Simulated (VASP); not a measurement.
Crystal: CuF.

```
Cu F
1.0
     2.47101    0.00000    0.00000
     0.00000    2.47101    0.00000
     0.00000    0.00000    3.41650
Cu F
1 1
Direct
  0.00000 0.00000 0.00000
  0.50000 0.50000 0.50000
```

The cell was generated, and may not be a known phase.

| Property | Result |
| --- | --- |
| Program | VASP 6.6.1 |
| Task | relaxation of cell and atoms |
| Functional | PBE |
| Potentials or basis | VASP PAW PBE potentials, release 64 (Cu_sv_GW, F) |
| Cutoff | 820 eV |
| k mesh | 8 × 8 × 6 |
| Occupations | gaussian, width 0.1 eV |
| Spin | collinear spin |
| Starting moments | [1.0, 0.0] μB |

At the start: pressure 3.4 GPa; volume 10.43 Å³/atom.

Where does the relaxation end?

Over 9 steps the energy falls by 94.7 meV/atom and the volume is 10.71 Å³/atom (+2.7 %); space group P4/mmm (No. 123, to 0.1 Å) before and after; moment 0.00 μB per cell.

Step by step:
```tsv
step	energy change (eV)	largest force (eV/Å)	pressure (GPa)	volume (Å³)
1	0.0000	0.0000	3.36	20.86
2	-0.1138	0.0000	-0.35	21.49
3	-0.1690	0.0000	-4.87	22.42
4	-0.1685	0.0000	-4.15	22.34
5	-0.1863	0.0000	0.98	21.29
6	-0.1862	0.0000	0.33	21.34
7	-0.1863	0.0000	0.50	21.31
8	-0.1876	0.0000	0.29	21.35
9	-0.1894	0.0000	-0.17	21.43
```

Final structure:
```
Cu F
1.0
     2.70563    0.00000    0.00000
     0.00000    2.70563    0.00000
     0.00000    0.00000    2.92741
Cu F
1 1
Direct
  0.00000 0.00000 0.00000
  0.50000 0.50000 0.50000
```

Cost: the PBE cell relaxation behind this (2 atoms in its input) took 4.9 min on one MPI rank of Intel Xeon 6975P-C (Granite Rapids). The command was `mpirun -np 1 vasp_std > vasp.out`. The host was shared with other jobs, which can slow a run.
